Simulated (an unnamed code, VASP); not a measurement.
# WS2: VASP beside the unnamed code

```
S W
1.0
     3.15357    0.00000    0.00000
    -1.57678    2.73107    0.00000
     0.00000    0.00000   24.34000
S W
2 1
Direct
  0.66667 0.33333 0.31048
  0.66667 0.33333 0.43796
  0.33333 0.66667 0.37416
```

Alike in both runs: task single point; functional LDA; k mesh 12 × 12 × 1; occupations gaussian, width 0.04 eV; no spin polarisation.

|  | VASP | unnamed code |
| --- | --- | --- |
| version | VASP 6.6.1 | unnamed code |
| potentials or method | VASP PAW LDA potentials, release 64 (S, W_sv), cutoff 400 eV | scalar-relativistic, plane waves, PAW |
| valence electrons in the cell | 26 | 26 |

|  | VASP | unnamed code | unnamed code less VASP |
| --- | --- | --- | --- |
| gap on the k mesh at the Fermi level (eV) | 1.87 | 1.86 | -0.010 |
| least direct gap on the mesh (eV) | 1.87 | 1.86 | -0.010 |
| rms of the force components (eV/Å) | 0.022 | 0.022 | +0.0002 |

LDA's correlation is that of Perdew and Zunger in VASP and of Perdew and Wang (1992) in the unnamed code. The unnamed code's warnings: xc potential rough in thin density.

Neither program's run includes spin-orbit coupling.

Time and hardware:

- unnamed code: 6.2 s of wall time on 2 threads of an Intel Xeon Platinum 8175M (Skylake/Cascade Lake), started by `dft run input.yaml --threads 2 --pin off --max-ram 5120MiB --backend cpu --events-out ev --progress --plain --runs-dir out`.

Each run was timed once on a host shared with other jobs, which can slow it. A time includes anything else that the run computed. The unnamed code was a development build. These times show the scale of the cost.
